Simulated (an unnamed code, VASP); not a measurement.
## Ba: VASP beside the unnamed code

INCAR

```
PREC     = Accurate       # precision mode
ENCUT    = 520            # plane-wave cutoff, eV
EDIFF    = 1E-6           # SCF threshold, eV
ISMEAR   = -1             # smearing method
SIGMA    = 0.1            # smearing width, eV
LREAL    = False          # projectors in reciprocal space
LASPH    = True           # aspherical terms in the spheres
NELM     = 80             # most SCF steps
ALGO     = Normal         # electronic algorithm
ISIF     = 2              # what is computed and relaxed
LWAVE    = False          # write WAVECAR
LCHARG   = True           # write CHGCAR
GGA      = PS             # functional
LELF     = True           # ELF
LVHAR    = True         
NBANDS   = 22             # bands
```

File KPOINTS:

```
regular mesh
0
Gamma
  7 7 10
```

The input POSCAR:

```
Ba
1.0
    6.6971741307      0.0000000000      0.0000000000
   -3.3485870653      5.7999229308      0.0000000000
    0.0000000000      0.0000000000      3.9862167088
Ba
3
Direct
    0.0000000000      0.0000000000      1.0000000000
    0.3333333333      0.6666666667      0.5000000000
    0.6666666667      0.3333333333      0.5000000000
```

Input for the unnamed code:

```yaml
crystal:
  lattice:
    - [6.6971741307, 0.0, 0.0]
    - [-3.3485870653, 5.7999229308, 0.0]
    - [0.0, 0.0, 3.9862167088]
  atoms:
    - { symbol: Ba, position: [0.0, 0.0, 1.0] }
    - { symbol: Ba, position: [0.3333333333, 0.6666666667, 0.5] }
    - { symbol: Ba, position: [0.6666666667, 0.3333333333, 0.5] }
hamiltonian:
  xc: pbesol
  pseudopotentials:
    kind: paw
    paw:
      Ba: "pseudopotentials/Ba.paw"
basis:
  ecutwfc: 420
  fft_grid_basis: typed
kpoints:
  mp_grid: { grid: [7, 7, 10], shift: [0, 0, 0] }
magnetization:
  spin_polarized: false
scf:
  occupations: { method: fermi_dirac, width: 0.1 }
output:
  stress: true
```

Alike in both runs: task single point; functional PBEsol; k mesh 7 × 7 × 10; occupations fermi-dirac, width 0.1 eV; no spin polarisation.

|  | VASP | unnamed code |
| --- | --- | --- |
| version | VASP 6.6.1 | unnamed code |
| potentials or method | VASP PAW PBE potentials, release 64 (Ba_sv) | plane waves (420 eV) with PAW, scalar-relativistic |
| plane-wave cutoff (eV) | 520 | 420 |
| valence electrons in the cell | 30 | 30 |

```tsv
	VASP	unnamed code	unnamed code less VASP
pressure (GPa)	1.4	1.2	-0.16
```

VASP's potentials were made for PBE, not for PBEsol, and the unnamed code warns of the same on its side.

Neither program's run includes spin-orbit coupling.
